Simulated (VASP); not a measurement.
# AgCl (Fmm2) in VASP: notebook

The runs below take AgCl through single point, with PBE.

Program: VASP 6.6.1. These are calculated values, not measurements. Logs are shortened: lines on timing, memory, paths and dates and some standing lists are left out, and cuts for length are marked.

## Step 1: The cell of the first run

It takes space group Fmm2 (No. 42, orthorhombic). The conventional cell has a = 5.612 Å, b = 5.837 Å, c = 5.837 Å, α = 90.00°, β = 90.00°, γ = 90.00°. Within 3.2 Å of Ag (site symmetry mm2) lie 5 Cl at 2.39 to 2.97 Å. Within 3.2 Å of Cl (site symmetry mm2) lie 5 Ag at 2.39 to 2.97 Å.

## Step 2: Single point, PBE (atoms displaced along a vibrational mode, the cell strained)

The input, INCAR:

```
SYSTEM = AgCl
  PREC = Accurate
  ENCUT = 520
  EDIFF = 1E-6
  ISMEAR = 0
  SIGMA = 0.05
  LREAL = .FALSE.
  LASPH = .TRUE.
  NELM = 80
  ALGO = Normal
  ISIF = 2
  LWAVE = .FALSE.
  LCHARG = .FALSE.
  GGA = PE
  NBANDS = 16
```

The input, KPOINTS:

```
regular mesh
0
G
  8 8 8
  0 0 0
```

The input, POSCAR:

```
AgCl
1.0
    0.0000000000      2.9182637648      2.8060228508
    2.9182637648      0.0000000000      2.8060228508
    2.9182637648      2.9182637648      0.0000000000
Ag Cl
1 1
Direct
    0.4775480680      0.5224519320      0.5224519320
    0.0683173339     -0.0683173339     -0.0683173339
```

Potentials or basis: VASP PAW PBE potentials, release 64 (Ag, Cl).

On the command line:

```sh
cat potpaw_PBE.64/Ag/POTCAR potpaw_PBE.64/Cl/POTCAR > POTCAR
mpirun -np 1 vasp_std > vasp.out
```

OUTCAR:

```text
SYSTEM = AgCl
   PREC = Accurate
   ENCUT = 520
   EDIFF = 1E-6
   ISMEAR = 0
   LREAL = .FALSE.
   LASPH = .TRUE.
   NELM = 80
   ISIF = 2
   GGA = PE

 ion  position               nearest neighbor table
   1  0.478  0.522  0.522-   2 2.39   2 2.86   2 2.86   2 2.97   2 2.97
   2  0.068  0.932  0.932-   1 2.39   1 2.86   1 2.86   1 2.97   1 2.97

  LATTYP: Found a body centered tetragonal cell.
 ALAT       =     4.1270481948
 C/A-ratio  =     1.3598207331

  Lattice vectors:

 A1 = (   0.0000000000,  -2.9182637648,  -2.8060228508)
 A2 = (   0.0000000000,   2.9182637648,  -2.8060228508)
 A3 = (   2.9182637648,   0.0000000000,   2.8060228508)

Analysis of symmetry for initial positions (statically):
=====================================================================
 Subroutine PRICEL returns:
 Original cell was already a primitive cell.

 Routine SETGRP: Setting up the symmetry group for a
 body centered tetragonal supercell.

 Subroutine GETGRP returns: Found  4 space group operations
 (whereof  4 operations were pure point group operations)
 out of a pool of 16 trial point group operations.

The static configuration has the point symmetry C_2v.

Analysis of symmetry for dynamics (positions and initial velocities):
=====================================================================
 Subroutine PRICEL returns:
 Original cell was already a primitive cell.

 Routine SETGRP: Setting up the symmetry group for a
 body centered tetragonal supercell.

 Subroutine GETGRP returns: Found  4 space group operations
 (whereof  4 operations were pure point group operations)
 out of a pool of 16 trial point group operations.

The dynamic configuration has the point symmetry C_2v.

 Subroutine INISYM returns: Found  4 space group operations
 (whereof  4 operations are pure point group operations),
 and found     1 'primitive' translations

----------------------------------------------------------------------------------------

                                     Primitive cell

  volume of cell :      47.7937

  direct lattice vectors                    reciprocal lattice vectors
     0.000000000  2.918263765  2.806022851    -0.171334753  0.171334753  0.178188143
     2.918263765  0.000000000  2.806022851     0.171334753 -0.171334753  0.178188143
     2.918263765  2.918263765  0.000000000     0.171334753  0.171334753 -0.178188143

  length of vectors
     4.048459910  4.048459910  4.127048195     0.300769362  0.300769362  0.300769362

  position of ions in fractional coordinates (direct lattice)
     0.477548068  0.522451932  0.522451932
     0.068317334  0.931682666  0.931682666

  ion indices of the primitive-cell ions
   primitive index   ion index
                 1           1
                 2           2

----------------------------------------------------------------------------------------

 KPOINTS: regular mesh

Automatic generation of k-mesh.
 Grid dimensions read from file:
 generate k-points for:    8    8    8

 Generating k-lattice:

  Cartesian coordinates                     Fractional coordinates (reciprocal lattice)
    -0.021416844  0.021416844  0.022273518     0.125000000 -0.000000000  0.000000000
     0.021416844 -0.021416844  0.022273518    -0.000000000  0.125000000  0.000000000
     0.021416844  0.021416844 -0.022273518     0.000000000  0.000000000  0.125000000

  Length of vectors
     0.037596170  0.037596170  0.037596170

  Shift w.r.t. Gamma in fractional coordinates (k-lattice)
     0.000000000  0.000000000  0.000000000

 Subroutine IBZKPT returns following result:
 ===========================================

 Found     95 irreducible k-points:

 Following reciprocal coordinates:
            Coordinates               Weight
  0.000000  0.000000  0.000000      1.000000
  0.125000  0.000000  0.000000      8.000000
  0.250000  0.000000  0.000000      8.000000
  0.375000 -0.000000  0.000000      8.000000
  0.500000  0.000000  0.000000      4.000000
  0.125000  0.125000  0.000000      2.000000
[... 16 lines left out ...]
  0.000000 -0.125000 -0.125000      2.000000
  0.250000  0.000000  0.125000      8.000000
 [... further k-points ...]
   k-points           NKPTS =     95   k-points in BZ     NKDIM =     95   number of bands    NBANDS=     16
   number of dos      NEDOS =    301   number of ions     NIONS =      2
   total plane-waves  NPLWV =  28800
   dimension x,y,z NGX =    30 NGY =   30 NGZ =   32
   dimension x,y,z NGXF=    60 NGYF=   60 NGZF=   64
   ions per type =               1   1
   NGX,Y,Z   is equivalent  to a cutoff of  12.32, 12.32, 12.89 a.u.
   NGXF,Y,Z  is equivalent  to a cutoff of  24.64, 24.64, 25.78 a.u.
 SYSTEM =  AgCl
   PREC   = accura    normal or accurate (medium, high low for compatibility)
   ISTART =      0    job   : 0-new  1-cont  2-samecut
   ICHARG =      2    charge: 1-file 2-atom 10-const
   ISPIN  =      1    spin polarized calculation?
   LNONCOLLINEAR =      F non collinear calculations
   LSORBIT =      F    spin-orbit coupling
   LASPH  =      T    aspherical Exc in radial PAW
   ENCUT  =  520.0 eV  38.22 Ry    6.18 a.u.   7.53  7.53  7.67*2*pi/ulx,y,z
   NELM   =     80;   NELMIN=  2; NELMDL= -5     # of ELM steps
   EDIFF  = 0.1E-05   stopping-criterion for ELM
   LREAL  =      F    real-space projection
   EDIFFG = 0.1E-04   stopping-criterion for IOM
   NSW    =      0    number of steps for IOM
   IBRION =     -1    ionic relax: 0-MD 1-quasi-New 2-CG
   NFREE  =      0    steps in history (QN), initial steepest desc. (CG)
   ISIF   =      2    stress and relaxation
   ISYM   =      2    0-nonsym 1-usesym 2-fastsym
   POTIM  = 0.5000    time-step for ionic-motion
   TEBEG  =    0.0;   TEEND  =   0.0 temperature during run
   PSTRESS=    0.0 pullay stress
   NELECT =      18.0000    total number of electrons
   NUPDOWN=      -1.0000    fix difference up-down
   EMIN   =  10.00;   EMAX   =-10.00  energy-range for DOS
   EFERMI =   0.00;   METHOD = LEGACY
   ISMEAR =     0;   SIGMA  =   0.05  broadening in eV -4-tet -1-fermi 0-gaus
   EFERMI_NEDOS =   21; number of points for ismear=-14 and -15
   IALGO  =     38    algorithm
   IMIX   =      4    mixing-type and parameters
     AMIX     =   0.40;   BMIX     =  1.00
     AMIX_MAG =   1.60;   BMIX_MAG =  1.00
  volume/ion in A,a.u.               =      23.90       161.26
  Fermi-wavevector in a.u.,A,eV,Ry     =   1.182249  2.234126 19.017031  1.397712
  Thomas-Fermi vector in A             =   2.318507
   LORBIT       =      0    0 simple, 1 ext, 2 COOP (PROOUT), +10 PAW based schemes
   GGA     = PE    functional components
   LHFCALC =     F    Hartree Fock is set to
   AEXX    =    0.0000 exact exchange contribution
   IVDW    =     0    specifies the selected vdW correction
   LEPSILON=     F    determine dielectric tensor
   LRPA    =     F    only Hartree local field effects (RPA)
 non-spin polarized calculation
 Gauss-broadening in eV      SIGMA  =   0.05
  energy-cutoff  :      520.00
  volume of cell :       47.79
 maximum number of plane-waves:      1309
   NGX = 15   NGY = 15   NGZ = 15

 number of electron      18.0000001 magnetization

 Free energy of the ion-electron system (eV)
  ---------------------------------------------------
  ext. energy  EPLUGINS =         0.00000000
  ---------------------------------------------------
  free energy    TOTEN  =        -5.25480702 eV

  energy without entropy =       -5.25480702  energy(sigma->0) =       -5.25480702

 E-fermi :   2.6963     XC(G=0):  -9.3297

 val. band max:        2.4116170659   @ k =  -0.2500   0.0000   0.1250
 cond. band min:       3.5986063412   @ k =   0.0000   0.0000   0.0000
 fundamental gap:      1.1869892752
 Fermi energy:         2.6963487250

 k-point     1 :       0.0000    0.0000    0.0000
  band No.  band energies     occupation
      1     -12.1264      2.00000
      2      -1.1742      2.00000
      3      -0.5201      2.00000
      4      -0.3407      2.00000
      5       0.4073      2.00000
      6       0.4695      2.00000
[... 8 lines left out ...]
     15      15.5545      0.00000
     16      15.8201      0.00000

 k-point     2 :       0.1250    0.0000    0.0000
  band No.  band energies     occupation
      1     -12.0861      2.00000
      2      -1.2871      2.00000
      3      -0.5946      2.00000
      4      -0.4441      2.00000
      5       0.4178      2.00000
      6       0.4308      2.00000
[... 8 lines left out ...]
     15      14.7947      0.00000
     16      15.5265      0.00000

 k-point     3 :       0.2500    0.0000    0.0000
  band No.  band energies     occupation
      1     -11.9859      2.00000
      2      -1.5683      2.00000
      3      -0.8654      2.00000
      4      -0.6907      2.00000
      5       0.4500      2.00000
      6       0.4605      2.00000
[... 8 lines left out ...]
     15      14.8708      0.00000
     16      15.2265      0.00000

 k-point     4 :       0.3750   -0.0000    0.0000
  band No.  band energies     occupation
      1     -11.8818      2.00000
      2      -1.8789      2.00000
      3      -1.1669      2.00000
      4      -0.8915      2.00000
      5       0.5375      2.00000
      6       0.5503      2.00000
[... 8 lines left out ...]
     15      15.7051      0.00000
     16      15.8621      0.00000
[... 324 lines left out ...]
 k-point    22 :       0.1250    0.0000    0.1250
  band No.  band energies     occupation
      1     -12.0772      2.00000
      2      -1.2067      2.00000
      3      -0.6149      2.00000
      4      -0.5780      2.00000
      5       0.4012      2.00000
      6       0.4442      2.00000
[... 8 lines left out ...]
     15      14.8623      0.00000
     16      16.7353      0.00000

 k-point    23 :       0.0000   -0.1250   -0.1250
  band No.  band energies     occupation
      1     -12.0747      2.00000
      2      -1.4481      2.00000
      3      -0.5130      2.00000
      4      -0.3448      2.00000
      5       0.3721      2.00000
      6       0.4907      2.00000
[... 8 lines left out ...]
     15      16.0748      0.00000
     16      16.7046      0.00000

 k-point    24 :       0.2500    0.0000    0.1250
  band No.  band energies     occupation
      1     -12.0019      2.00000
      2      -1.3624      2.00000
      3      -0.8370      2.00000
      4      -0.7211      2.00000
      5       0.4320      2.00000
      6       0.4632      2.00000
[... 8 lines left out ...]
     15      15.2178      0.00000
     16      16.3827      0.00000

 [... further k-points ...]

------------------------ aborting loop because EDIFF is reached ----------------------------------------

  FORCE on cell =-STRESS in cart. coord.  units (eV):
  Direction    XX          YY          ZZ          XY          YZ          ZX
  --------------------------------------------------------------------------------------
  -------------------------------------------------------------------------------------
  Total        1.8821118     -0.6178771     -0.6176560      0.0000000      0.0000000      0.0000000
  in kB       63.0936578    -20.7129719    -20.7055606      0.0000000      0.0000000      0.0000000
  external PRESSURE =       7.2250418 kB  Pullay stress =       0.0000000 kB

 VOLUME and BASIS-vectors are now :
 -----------------------------------------------------------------------------
  energy-cutoff  :      520.00
  volume of cell :       47.79
      direct lattice vectors                 reciprocal lattice vectors
     0.000000000  2.918263765  2.806022851    -0.171334753  0.171334753  0.178188143
     2.918263765  0.000000000  2.806022851     0.171334753 -0.171334753  0.178188143
     2.918263765  2.918263765  0.000000000     0.171334753  0.171334753 -0.178188143

 POSITION                                       TOTAL-FORCE (eV/Angst)
 -----------------------------------------------------------------------------------
      3.04931      2.91826      2.80602        -0.874365      0.000000      0.000000
      5.43779      2.91826      2.80602         0.874365      0.000000      0.000000
 -----------------------------------------------------------------------------------
    total drift:                               -0.000371      0.000002     -0.000000

  FREE ENERGIE OF THE ION-ELECTRON SYSTEM (eV)
  ---------------------------------------------------
  free  energy   TOTEN  =        -5.2548070165 eV

  energy  without entropy=       -5.2548070165  energy(sigma->0) =       -5.25480702
```

It took 39 s on 1 thread of Intel Xeon Platinum 8488C (Sapphire Rapids), shared host; peak memory 0.22 GiB.

What came out:

```
Free energy            : -5.2548 eV
Pressure               : 0.7 GPa
Largest force          : 0.874 eV/Å
Band gap on the k mesh : 1.19 eV (least direct gap 1.57 eV)
```

Forces in eV/Å, atoms in the order of the input:
```
Ag  -0.874  0.000  0.000
Cl   0.874  0.000  0.000
```

Stress tensor (GPa, compression positive):
```
 6.31  0.00  0.00
 0.00 -2.07  0.00
 0.00  0.00 -2.07
```

Caveat: the cell differs from its parent crystal (atoms displaced along a vibrational mode, the cell strained); the stress differs along the axes, from -2 to 6 GPa.

(Part 1 of 2 ends here.)
